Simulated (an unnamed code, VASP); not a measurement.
## Au in VASP and in the unnamed code

```
Au
1.0
    -3.68465    3.68465    2.85521
     3.68465   -3.68465    2.85521
     3.68465    3.68465   -2.85521
Au
2
Direct
  0.25000 0.25000 0.00000
  0.75000 0.75000 0.00000
```

Alike in both runs: task relaxation of cell and atoms; functional PBE; k mesh 4 × 4 × 4; occupations gaussian, width 0.1 eV; no spin polarisation.

|  | VASP | unnamed code |
| --- | --- | --- |
| version | VASP 6.6.1 | unnamed code |
| potentials or method | VASP PAW PBE potentials, release 64 (Au), cutoff 600 eV | scalar-relativistic, plane waves, PAW |
| valence electrons in the cell | 22 | 38 |

|  | VASP | unnamed code | unnamed code less VASP |
| --- | --- | --- | --- |
| gap on the k mesh at the Fermi level, each at its own relaxed structure (eV) | none | none | - |
| relaxed volume (Å³/atom) | 20.71 | 20.73 | +0.022 |
| relaxed length of the cell vector where the two differ most (Å) | 3.884 | 3.885 | +0.0014 |

A gap of «none» marks a metal or a gap that the smearing closes. VASP's potentials hold 22 valence electrons a cell and the unnamed code's 38, so a difference there can come from the potentials and not from the codes.

Neither program's run includes spin-orbit coupling. Noted on VASP's run: the volume moved by over 15 %.

Time and hardware:

|  | VASP | unnamed code |
| --- | --- | --- |
| wall time | not given | 17 s |
| run on | 1 core | 2 threads |
| processor | Intel Xeon 8259CL | Arm Neoverse V2 |
| launch command | `mpirun -np 1 vasp_std > vasp.out` | `dft run input.yaml --threads 2 --pin off --max-ram 5120MiB --backend cpu --events-out ev --progress --plain --runs-dir out` |

Each run was timed once on a host shared with other jobs, which can slow it. The unnamed code's time covers its whole relaxation, of 17 steps. The unnamed code was a development build.
